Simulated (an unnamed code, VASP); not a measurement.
## AlRu in VASP and in the unnamed code

The input POSCAR:

```
AlRu
1.0
    2.9018520000      0.0000000000      0.0000000000
    0.0000000000      2.9018520000      0.0000000000
    0.0000000000      0.0000000000      2.9916000000
Al Ru
1 1
Direct
    0.0000000000      0.0000000000      0.0000000000
    0.5000000000      0.5000000000      0.5000000000
```

INCAR.step1

```
SYSTEM = AlRu
PREC = Accurate
ENCUT = 520
ISMEAR = 0
SIGMA = 0.15
LREAL = .False.
LASPH = .True.
NELM = 100
NBANDS = 16
GGA = PE
ALGO = Normal
EDIFF = 1E-4
LWAVE = .True.
LCHARG = .False.
```

The input INCAR.step2:

```
SYSTEM = AlRu
PREC = Accurate
ENCUT = 520
EDIFF = 1E-7
ISMEAR = 0
SIGMA = 0.15
LREAL = .False.
LASPH = .True.
NELM = 100
ALGO = Normal
ISIF = 2
LWAVE = .False.
LCHARG = .False.
METAGGA = R2SCAN
LMIXTAU = .True.
NBANDS = 16
ISTART = 1
```

The input KPOINTS:

```
regular mesh
0
Gamma
  16 16 16
  0 0 0
```

Input for the unnamed code:

```yaml
crystal:
  lattice:
    - [2.901852, 0.0, 0.0]
    - [0.0, 2.901852, 0.0]
    - [0.0, 0.0, 2.9916]
  atoms:
    - { symbol: Al, position: [0.0, 0.0, 0.0] }
    - { symbol: Ru, position: [0.5, 0.5, 0.5] }
basis:
  ecutwfc: 500
kpoints:
  mp_grid: { grid: [16, 16, 16] }
hamiltonian:
  xc: r2scan
scf:
  occupations: { method: gaussian, width: 0.15 }
output:
  forces: true
  stress: true
  eigenvalues: true
```

Change from the starting cell: strain -0.030 along x and y, +0.000 along z, atoms carried along.

Alike in both runs: task single point; functional r2SCAN; k mesh 16 × 16 × 16; occupations gaussian, width 0.15 eV; no spin polarisation.

```csv
,VASP,unnamed code
version,VASP 6.6.1,unnamed code
potentials or method,"VASP PAW PBE potentials, release 64 (Al, Ru_pv)","scalar-relativistic, plane waves, PAW"
plane-wave cutoff (eV),520,500
valence electrons in the cell,17,19
```

The unnamed code gave:

- gap on the k mesh at the Fermi level (eV): none
- pressure (GPa): 12.9
- traceless stress, the component that is largest in VASP (GPa): -4.30

Question: What did VASP give for the same quantities?

Answer: gap on the k mesh at the Fermi level (eV): none; pressure (GPa): 13.2; traceless stress, the component that is largest in VASP (GPa): -4.32.

VASP's potentials were made for PBE, not for r2SCAN. A gap of «none» marks a metal or a gap that the smearing closes. The functional is the same, so the differences come from potentials, cutoffs and numerics. VASP's potentials hold 17 valence electrons a cell and the unnamed code's 19, so a difference there can come from the potentials and not from the codes.

Cost of the runs:

- unnamed code: 20 s of wall time on 1 thread (processor not recorded), started by `dft run input.yaml --threads 1 --pin off --max-ram 1228MiB --backend cpu --events-out ev --progress --plain --runs-dir out`.

Each run was timed once on a shared host, so it is rough. A time includes anything else that the run computed. The unnamed code was a development build.
